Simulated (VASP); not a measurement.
Runs of VASP 6.6.1 on Fe. The structure is that of space group Im-3m (No. 229), or close to it. The cells are those of the table. 

| task | cell | k mesh | gap on the mesh (eV) | pressure (GPa) |
| --- | --- | --- | --- | --- |
| single point | a = 2.303 Å, angles 109.5°, 1 atom | 22 × 22 × 22 | none | 24.4 |
| single point | a = 2.339 Å, angles 109.5°, 1 atom | 22 × 22 × 22 | none | (a) |
| relaxation of cell and atoms | relaxed to 12.5 GPa from a = 2.328 Å, angles 109.5°, 1 atom | 22 × 22 × 22 | none | 12.5 |
| relaxation of cell and atoms | relaxed to 12.5 GPa from a = 2.499 Å, angles 109.5°, 1 atom | 10 × 10 × 10 | none | 12.5 |
| single point | a = 2.315 Å, angles 109.5°, 1 atom | 22 × 22 × 22 | none | 18.1 |

Alike in all rows: level PBEsol; potentials or basis VASP PAW PBE potentials, release 64 (Fe); no spin polarisation; cutoff (eV) 600; smearing gaussian 0.1 eV.

Question: Fill in the values left out.

Answer: (a) 7.0.

Caveats: the PAW data sets were made with another functional, which shifts forces and pressure a little; the run has no spin polarisation; the cell stands under pressure (at least some runs); the cell is relaxed towards a set pressure, so the run minimises the enthalpy, not the energy (at least some runs).

A gap of «none» marks levels without a gap at the run's occupations.

Wall time of the runs: PBEsol cell relaxation (2 runs), 12 to 54 s each; PBEsol single point (3 runs), 25 to 48 s each. They ran on one MPI rank of various AMD EPYC and Intel Xeon processors. Launch command: `mpirun -np 1 vasp_std > vasp.out`. The times give a sense of scale, and aren't a controlled comparison. The hosts were shared with other jobs, which can slow a run.
